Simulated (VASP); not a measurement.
# Sn3Te (Pm-3m) in VASP: notebook

Sn3Te is run at these levels: PBEsol; tasks: single point.

All numbers are computed with VASP 6.6.1; they aren't measurements. Logs are shortened: lines on timing, memory, paths and dates and some standing lists are left out, and cuts for length are marked.

### Step 1. The cell of the first run

The structure is cubic, space group Pm-3m (No. 221). The conventional cell has a = 5.878 Å, b = 5.878 Å, c = 5.878 Å, α = 90.00°, β = 90.00°, γ = 90.00°. Within 3.9 Å of Te (site symmetry m-3m) lie 6 Sn at 2.94 Å. Within 3.9 Å of Sn (site symmetry 4/mmm) lie 2 Te at 2.94 Å.

### Step 2. Single point, PBEsol

The input, INCAR:

```
SYSTEM = Sn3Te
  PREC = Accurate
  ENCUT = 500
  EDIFF = 1E-6
  ISMEAR = -1
  SIGMA = 0.05
  LREAL = .FALSE.
  LASPH = .TRUE.
  NELM = 120
  ALGO = Normal
  ISIF = 2
  LWAVE = .FALSE.
  LCHARG = .TRUE.
  GGA = PS
  LELF = .TRUE.
  LVHAR = .TRUE.
  NBANDS = 32
  GGA_COMPAT = .FALSE.
```

The input, KPOINTS:

```
Automatic mesh
0
G
  5 5 5
  0 0 0
```

The input, POSCAR:

```
Sn3Te
1.0
    5.8782823645      0.0000000000      0.0000000000
    0.0000000000      5.8782823645      0.0000000000
    0.0000000000      0.0000000000      5.8782823645
Te Sn
1 3
Direct
    0.0000000000      0.0000000000      0.0000000000
    0.5000000000      0.0000000000      0.0000000000
    0.0000000000      0.0000000000      0.5000000000
    0.0000000000      0.5000000000      0.0000000000
```

Potentials or basis: VASP PAW PBE potentials, release 64 (Te, Sn_d).

Started as:

```bash
cat potpaw_PBE.64/Te/POTCAR potpaw_PBE.64/Sn_d/POTCAR > POTCAR
mpirun -np 1 vasp_std > vasp.out
```

OUTCAR:

```text
SYSTEM = Sn3Te
   PREC = Accurate
   ENCUT = 500
   EDIFF = 1E-6
   ISMEAR = -1
   LREAL = .FALSE.
   LASPH = .TRUE.
   NELM = 120
   ISIF = 2
   GGA = PS

 ion  position               nearest neighbor table
   1  0.000  0.000  0.000-   2 2.94   3 2.94   4 2.94   3 2.94   4 2.94   2 2.94
   2  0.500  0.000  0.000-   1 2.94   1 2.94
   3  0.000  0.000  0.500-   1 2.94   1 2.94
   4  0.000  0.500  0.000-   1 2.94   1 2.94

  LATTYP: Found a simple cubic cell.
 ALAT       =     5.8782823645

  Lattice vectors:

 A1 = (   5.8782823645,   0.0000000000,   0.0000000000)
 A2 = (   0.0000000000,   5.8782823645,   0.0000000000)
 A3 = (   0.0000000000,   0.0000000000,   5.8782823645)

Analysis of symmetry for initial positions (statically):
=====================================================================
 Subroutine PRICEL returns:
 Original cell was already a primitive cell.

 Routine SETGRP: Setting up the symmetry group for a
 simple cubic supercell.

 Subroutine GETGRP returns: Found 48 space group operations
 (whereof 48 operations were pure point group operations)
 out of a pool of 48 trial point group operations.

The static configuration has the point symmetry O_h .

Analysis of symmetry for dynamics (positions and initial velocities):
=====================================================================
 Subroutine PRICEL returns:
 Original cell was already a primitive cell.

 Routine SETGRP: Setting up the symmetry group for a
 simple cubic supercell.

 Subroutine GETGRP returns: Found 48 space group operations
 (whereof 48 operations were pure point group operations)
 out of a pool of 48 trial point group operations.

The dynamic configuration has the point symmetry O_h .

 Subroutine INISYM returns: Found 48 space group operations
 (whereof 48 operations are pure point group operations),
 and found     1 'primitive' translations

----------------------------------------------------------------------------------------

                                     Primitive cell

  volume of cell :     203.1194

  direct lattice vectors                    reciprocal lattice vectors
     5.878282365  0.000000000  0.000000000     0.170117721  0.000000000  0.000000000
     0.000000000  5.878282365  0.000000000     0.000000000  0.170117721  0.000000000
     0.000000000  0.000000000  5.878282365     0.000000000  0.000000000  0.170117721

  length of vectors
     5.878282365  5.878282365  5.878282365     0.170117721  0.170117721  0.170117721

  position of ions in fractional coordinates (direct lattice)
     0.000000000  0.000000000  0.000000000
     0.500000000  0.000000000  0.000000000
     0.000000000  0.000000000  0.500000000
     0.000000000  0.500000000  0.000000000

  ion indices of the primitive-cell ions
   primitive index   ion index
                 1           1
                 2           2
                 3           3
                 4           4

----------------------------------------------------------------------------------------

 KPOINTS: Automatic mesh

Automatic generation of k-mesh.
 Grid dimensions read from file:
 generate k-points for:    5    5    5

 Generating k-lattice:

  Cartesian coordinates                     Fractional coordinates (reciprocal lattice)
     0.034023544  0.000000000  0.000000000     0.200000000  0.000000000  0.000000000
     0.000000000  0.034023544  0.000000000     0.000000000  0.200000000  0.000000000
     0.000000000  0.000000000  0.034023544     0.000000000  0.000000000  0.200000000

  Length of vectors
     0.034023544  0.034023544  0.034023544

  Shift w.r.t. Gamma in fractional coordinates (k-lattice)
     0.000000000  0.000000000  0.000000000

 Subroutine IBZKPT returns following result:
 ===========================================

 Found     10 irreducible k-points:

 Following reciprocal coordinates:
            Coordinates               Weight
  0.000000  0.000000  0.000000      1.000000
  0.200000  0.000000  0.000000      6.000000
  0.400000  0.000000  0.000000      6.000000
  0.200000  0.200000  0.000000     12.000000
  0.400000  0.200000  0.000000     24.000000
  0.400000  0.400000  0.000000     12.000000
  0.200000  0.200000  0.200000      8.000000
  0.400000  0.200000  0.200000     24.000000
  0.400000  0.400000  0.200000     24.000000
  0.400000  0.400000  0.400000      8.000000
   k-points           NKPTS =     10   k-points in BZ     NKDIM =     10   number of bands    NBANDS=     32
   number of dos      NEDOS =    301   number of ions     NIONS =      4
   total plane-waves  NPLWV = 110592
   dimension x,y,z NGX =    48 NGY =   48 NGZ =   48
   dimension x,y,z NGXF=    96 NGYF=   96 NGZF=   96
   ions per type =               1   3
   NGX,Y,Z   is equivalent  to a cutoff of  13.58, 13.58, 13.58 a.u.
   NGXF,Y,Z  is equivalent  to a cutoff of  27.15, 27.15, 27.15 a.u.
 SYSTEM =  Sn3Te
   PREC   = accura    normal or accurate (medium, high low for compatibility)
   ISTART =      0    job   : 0-new  1-cont  2-samecut
   ICHARG =      2    charge: 1-file 2-atom 10-const
   ISPIN  =      1    spin polarized calculation?
   LNONCOLLINEAR =      F non collinear calculations
   LSORBIT =      F    spin-orbit coupling
   LASPH  =      T    aspherical Exc in radial PAW
   ENCUT  =  500.0 eV  36.75 Ry    6.06 a.u.  10.72 10.72 10.72*2*pi/ulx,y,z
   NELM   =    120;   NELMIN=  2; NELMDL= -5     # of ELM steps
   EDIFF  = 0.1E-05   stopping-criterion for ELM
   LREAL  =      F    real-space projection
   EDIFFG = 0.1E-04   stopping-criterion for IOM
   NSW    =      0    number of steps for IOM
   IBRION =     -1    ionic relax: 0-MD 1-quasi-New 2-CG
   NFREE  =      0    steps in history (QN), initial steepest desc. (CG)
   ISIF   =      2    stress and relaxation
   ISYM   =      2    0-nonsym 1-usesym 2-fastsym
   POTIM  = 0.5000    time-step for ionic-motion
   TEBEG  =    0.0;   TEEND  =   0.0 temperature during run
   PSTRESS=    0.0 pullay stress
   NELECT =      48.0000    total number of electrons
   NUPDOWN=      -1.0000    fix difference up-down
   EMIN   =  10.00;   EMAX   =-10.00  energy-range for DOS
   EFERMI =   0.00;   METHOD = LEGACY
   ISMEAR =    -1;   SIGMA  =   0.05  broadening in eV -4-tet -1-fermi 0-gaus
   EFERMI_NEDOS =   21; number of points for ismear=-14 and -15
   IALGO  =     38    algorithm
   IMIX   =      4    mixing-type and parameters
     AMIX     =   0.40;   BMIX     =  1.00
     AMIX_MAG =   1.60;   BMIX_MAG =  1.00
  volume/ion in A,a.u.               =      50.78       342.68
  Fermi-wavevector in a.u.,A,eV,Ry     =   1.012134  1.912656 13.938023  1.024416
  Thomas-Fermi vector in A             =   2.145226
   LORBIT       =      0    0 simple, 1 ext, 2 COOP (PROOUT), +10 PAW based schemes
   GGA     = PS    functional components
   LHFCALC =     F    Hartree Fock is set to
   AEXX    =    0.0000 exact exchange contribution
   IVDW    =     0    specifies the selected vdW correction
   LEPSILON=     F    determine dielectric tensor
   LRPA    =     F    only Hartree local field effects (RPA)
 non-spin polarized calculation
  energy-cutoff  :      500.00
  volume of cell :      203.12
 maximum number of plane-waves:      5177
 NGX is ok and might be reduce to    48

 number of electron      47.9999977 magnetization

 Free energy of the ion-electron system (eV)
  ---------------------------------------------------
  ext. energy  EPLUGINS =         0.00000000
  ---------------------------------------------------
  free energy    TOTEN  =       -12.79046273 eV

  energy without entropy =      -12.76821234  energy(sigma->0) =      -12.77933754

 E-fermi :   2.4907     XC(G=0):  -7.3627

 val. band max:        2.2375470888   @ k =   0.4000   0.2000   0.2000
 cond. band min:       2.5326555746   @ k =   0.4000   0.0000   0.0000
 fundamental gap:      0.2951084858
 Fermi energy:         2.4906990106

 k-point     1 :       0.0000    0.0000    0.0000
  band No.  band energies     occupation
      1     -19.2085      2.00000
      2     -19.1590      2.00000
      3     -19.1590      2.00000
      4     -19.1532      2.00000
      5     -19.1532      2.00000
      6     -19.1532      2.00000
[... 24 lines left out ...]
     31       6.6510      0.00000
     32       6.6510      0.00000

 k-point     2 :       0.2000    0.0000    0.0000
  band No.  band energies     occupation
      1     -19.2041      2.00000
      2     -19.1625      2.00000
      3     -19.1590      2.00000
      4     -19.1529      2.00000
      5     -19.1510      2.00000
      6     -19.1510      2.00000
[... 24 lines left out ...]
     31       7.0792      0.00000
     32       7.4780      0.00000

 k-point     3 :       0.4000    0.0000    0.0000
  band No.  band energies     occupation
      1     -19.1945      2.00000
      2     -19.1707      2.00000
      3     -19.1590      2.00000
      4     -19.1521      2.00000
      5     -19.1491      2.00000
      6     -19.1469      2.00000
[... 24 lines left out ...]
     31       7.2040      0.00000
     32       8.4841      0.00000

 k-point     4 :       0.2000    0.2000    0.0000
  band No.  band energies     occupation
      1     -19.2000      2.00000
      2     -19.1640      2.00000
      3     -19.1611      2.00000
      4     -19.1512      2.00000
      5     -19.1503      2.00000
      6     -19.1499      2.00000
[... 24 lines left out ...]
     31       7.2044      0.00000
     32       7.4446      0.00000

 k-point     5 :       0.4000    0.2000    0.0000
  band No.  band energies     occupation
      1     -19.1910      2.00000
      2     -19.1712      2.00000
      3     -19.1620      2.00000
      4     -19.1499      2.00000
      5     -19.1490      2.00000
      6     -19.1475      2.00000
[... 94 lines left out ...]
     31       7.0216      0.00000
     32       7.3498      0.00000

 k-point     8 :       0.4000    0.2000    0.2000
  band No.  band energies     occupation
      1     -19.1882      2.00000
      2     -19.1716      2.00000
      3     -19.1645      2.00000
      4     -19.1499      2.00000
      5     -19.1487      2.00000
      6     -19.1484      2.00000
[... 24 lines left out ...]
     31       7.0691      0.00000
     32       7.3048      0.00000

 k-point     9 :       0.4000    0.4000    0.2000
  band No.  band energies     occupation
      1     -19.1815      2.00000
      2     -19.1731      2.00000
      3     -19.1701      2.00000
      4     -19.1492      2.00000
      5     -19.1492      2.00000
      6     -19.1491      2.00000
[... 24 lines left out ...]
     31       6.4224      0.00000
     32       7.2379      0.00000

 k-point    10 :       0.4000    0.4000    0.4000
  band No.  band energies     occupation
      1     -19.1784      2.00000
      2     -19.1738      2.00000
      3     -19.1738      2.00000
      4     -19.1502      2.00000
      5     -19.1499      2.00000
      6     -19.1499      2.00000
[... 24 lines left out ...]
     31       4.9643      0.00000
     32       5.7437      0.00000

------------------------ aborting loop because EDIFF is reached ----------------------------------------

  FORCE on cell =-STRESS in cart. coord.  units (eV):
  Direction    XX          YY          ZZ          XY          YZ          ZX
  --------------------------------------------------------------------------------------
  -------------------------------------------------------------------------------------
  Total        0.3389440      0.3389440      0.3389440     -0.0000000      0.0000000     -0.0000000
  in kB        2.6735435      2.6735435      2.6735435     -0.0000000      0.0000000     -0.0000000
  external PRESSURE =       2.6735435 kB  Pullay stress =       0.0000000 kB

 VOLUME and BASIS-vectors are now :
 -----------------------------------------------------------------------------
  energy-cutoff  :      500.00
  volume of cell :      203.12
      direct lattice vectors                 reciprocal lattice vectors
     5.878282365  0.000000000  0.000000000     0.170117721  0.000000000  0.000000000
     0.000000000  5.878282365  0.000000000     0.000000000  0.170117721  0.000000000
     0.000000000  0.000000000  5.878282365     0.000000000  0.000000000  0.170117721

 POSITION                                       TOTAL-FORCE (eV/Angst)
 -----------------------------------------------------------------------------------
      0.00000      0.00000      0.00000         0.000000      0.000000      0.000000
      2.93914      0.00000      0.00000         0.000000      0.000000      0.000000
      0.00000      0.00000      2.93914         0.000000      0.000000      0.000000
      0.00000      2.93914      0.00000         0.000000      0.000000      0.000000
 -----------------------------------------------------------------------------------
    total drift:                                0.000000      0.000000      0.000000

  FREE ENERGIE OF THE ION-ELECTRON SYSTEM (eV)
  ---------------------------------------------------
  free  energy   TOTEN  =       -12.7904627331 eV

  energy  without entropy=      -12.7682123431  energy(sigma->0) =      -12.77933754
```

It took 90 s on 1 thread of Intel Xeon (Emerald Rapids), shared host; peak memory 0.33 GiB.

What came out:

```yaml
Free_energy: -12.7905 eV
Pressure: 0.3 GPa
Band_gap_on_the_k_mesh: zero (bands 24 and 25 overlap by 1.78 eV)
```

Levels at points of the mesh, in eV from the Fermi level:
```
           k point  band 19  band 20  band 21  band 22  band 23  band 24  band 25  band 26  band 27  band 28
(0.00, 0.00, 0.00)    -5.78    -4.81    -4.81    -4.81     0.88     0.88     0.88     1.05     1.05     1.05
```

Caveat: the PAW data sets were made with another functional, which shifts forces and pressure a little; spin-orbit coupling is left out, which moves the levels of the heavy elements.

### Step 3. Single point, PBEsol

This run uses another cell than the first one, of 27.33 Å³/atom.

The input, INCAR:

```
SYSTEM = Sn3Te
ALGO = Normal
EDIFF = 1E-6
ENCUT = 500
GGA = PS
GGA_COMPAT = .False.
ISIF = 2
ISMEAR = -1
LASPH = .True.
LCHARG = .True.
LELF = .True.
LREAL = .False.
LVHAR = .True.
LWAVE = .False.
NBANDS = 32
NELM = 120
PREC = Accurate
SIGMA = 0.05
```

The input, KPOINTS:

```
k-points
0
Gamma
  6 6 6
  0 0 0
```

The input, POSCAR:

```
Sn3Te
1.0
    4.7818020700      0.0000000000      0.0000000000
    0.0000000000      4.7818020700      0.0000000000
    0.0000000000      0.0000000000      4.7818020700
Te Sn
1 3
Direct
    0.0000000000      0.0000000000      0.0000000000
    0.0000000000      0.5000000000      0.5000000000
    0.5000000000      0.0000000000      0.5000000000
    0.5000000000      0.5000000000      0.0000000000
```

Potentials or basis: VASP PAW PBE potentials, release 64 (Te, Sn_d).

Started as:

```bash
cat potpaw_PBE.64/Te/POTCAR potpaw_PBE.64/Sn_d/POTCAR > POTCAR
mpirun -np 1 vasp_std > vasp.out
```

It took 35 s on 1 thread of Intel Xeon 8481C, shared host; peak memory 0.23 GiB.

The run converged. Its results:

| Property | Result |
| --- | --- |
| Free energy | -16.1230 eV |
| Pressure | 0.0 GPa |
| Band gap on the k mesh | zero (bands 24 and 25 overlap by 3.54 eV) |

Levels at points of the mesh, in eV from the Fermi level:
```tsv
k point	band 20	band 21	band 22	band 23	band 24	band 25	band 26	band 27	band 28	band 29
(0.00, 0.00, 0.00)	-4.43	-4.43	-4.43	0.45	0.45	0.45	1.99	1.99	1.99	4.63
(0.50, 0.00, 0.00)	-3.25	-3.25	-1.85	-1.85	-1.57	-0.46	2.09	2.36	2.50	2.50
(0.50, 0.50, 0.00)	-2.37	-1.97	-1.89	-1.89	-0.66	-0.16	-0.16	0.08	3.67	3.67
(0.50, 0.50, 0.50)	-5.47	-5.47	-5.47	-4.57	3.08	3.08	3.08	5.66	5.66	5.66
```

Caveat: the PAW data sets were made with another functional, which shifts forces and pressure a little; spin-orbit coupling is left out, which moves the levels of the heavy elements.

### Step 4. Single point, PBEsol

This run uses another cell than the first one, of 51.29 Å³/atom.

The input, INCAR:

```
SYSTEM = Sn3Te
  PREC = Accurate
  ENCUT = 500
  EDIFF = 1E-6
  ISMEAR = -1
  SIGMA = 0.05
  LREAL = .FALSE.
  LASPH = .TRUE.
  NELM = 120
  ALGO = Normal
  ISIF = 2
  LWAVE = .FALSE.
  LCHARG = .FALSE.
  GGA = PS
  NBANDS = 32
  GGA_COMPAT = .FALSE.
```

The input, KPOINTS:

```
Automatic mesh
0
G
  5 5 5
  0 0 0
```

The input, POSCAR:

```
Sn3Te
1.0
    5.8980082921      0.0000000000      0.0000000000
    0.0000000000      5.8980082921      0.0000000000
    0.0000000000      0.0000000000      5.8980082921
Te Sn
1 3
Direct
    0.0000000000      0.0000000000      0.0000000000
    0.5000000000      0.0000000000      0.0000000000
    0.0000000000      0.0000000000      0.5000000000
    0.0000000000      0.5000000000      0.0000000000
```

Started as:

```bash
cat potpaw_PBE.64/Te/POTCAR potpaw_PBE.64/Sn_d/POTCAR > POTCAR
mpirun -np 1 vasp_std > vasp.out
```

Run time: 90 s. Hardware: 1 thread of Intel Xeon 8481C, shared host; peak memory 0.33 GiB.

Results (log left out):

- Free energy: -12.7925 eV
- Pressure: 0.0 GPa
- Band gap on the k mesh: zero (bands 24 and 25 overlap by 1.80 eV)

Levels at points of the mesh, in eV from the Fermi level:
| k point | band 20 | band 21 | band 22 | band 23 | band 24 | band 25 | band 26 | band 27 |
| --- | --- | --- | --- | --- | --- | --- | --- | --- |
| (0.00, 0.00, 0.00) | -4.78 | -4.78 | -4.78 | 0.86 | 0.86 | 0.86 | 1.04 | 1.04 |

Caveat: the PAW data sets were made with another functional, which shifts forces and pressure a little; spin-orbit coupling is left out, which moves the levels of the heavy elements.

### Step 5. Single point, PBEsol

This run uses another cell than the first one, of 27.54 Å³/atom.

The input, INCAR:

```
SYSTEM = Sn3Te
PREC = Accurate ; ENCUT = 500
EDIFF = 1E-6 ; ISMEAR = -1
SIGMA = 0.05 ; LREAL = .FALSE.
LASPH = .TRUE. ; NELM = 120
ALGO = Normal ; ISIF = 2
LWAVE = .FALSE. ; LCHARG = .FALSE.
GGA = PS ; NBANDS = 32
GGA_COMPAT = .FALSE.
```

The input, KPOINTS:

```
regular mesh
0
G
  5 5 5
  0 0 0
```

The input, POSCAR:

```
Sn3Te
1.0
    4.7936782860      0.0000000000      0.0000000000
    0.0000000000      4.7936782860      0.0000000000
    0.0000000000      0.0000000000      4.7936782860
Te Sn
1 3
Direct
    0.0000000000      0.0000000000      0.0000000000
    0.0000000000      0.5000000000      0.5000000000
    0.5000000000      0.0000000000      0.5000000000
    0.5000000000      0.5000000000      0.0000000000
```

Started as:

```bash
cat potpaw_PBE.64/Te/POTCAR potpaw_PBE.64/Sn_d/POTCAR > POTCAR
mpirun -np 1 vasp_std > vasp.out
```

Wall time 35 s (1 thread of Intel Xeon 8481C, shared host); peak memory 0.21 GiB.

Results (log left out):

```
Free energy            : -15.9864 eV
Pressure               : -0.1 GPa
Band gap on the k mesh : zero (bands 24 and 25 overlap by 2.24 eV)
```

Levels at points of the mesh, in eV from the Fermi level:
| k point | band 20 | band 21 | band 22 | band 23 | band 24 | band 25 | band 26 | band 27 | band 28 | band 29 |
| --- | --- | --- | --- | --- | --- | --- | --- | --- | --- | --- |
| (0.00, 0.00, 0.00) | -4.37 | -4.37 | -4.37 | 0.47 | 0.47 | 0.47 | 1.96 | 1.96 | 1.96 | 4.62 |

Caveat: the PAW data sets were made with another functional, which shifts forces and pressure a little; spin-orbit coupling is left out, which moves the levels of the heavy elements.

### Step 6. Overview

| cell | k mesh | gap on the mesh (eV) | pressure (GPa) |
| --- | --- | --- | --- |
| a = 5.878 Å, 4 atoms, atomic positions A | 5 × 5 × 5 | none | 0.3 |
| a = 4.782 Å, 4 atoms, atomic positions B | 6 × 6 × 6 | none | 0.0 |
| a = 5.898 Å, 4 atoms, atomic positions A | 5 × 5 × 5 | none | 0.0 |
| a = 4.794 Å, 4 atoms, atomic positions B | 5 × 5 × 5 | none | -0.1 |

Alike in all rows: task single point; level PBEsol; potentials or basis VASP PAW PBE potentials, release 64 (Te, Sn_d); no spin polarisation; cutoff (eV) 500; smearing fermi-dirac 0.05 eV.

Caveats: the PAW data sets were made with another functional, which shifts forces and pressure a little; spin-orbit coupling is left out, which moves the levels of the heavy elements.

Absolute energies hang on the potentials; compare differences alone.

The gap in the log of VASP goes by the Fermi energy; the results here count the filled bands.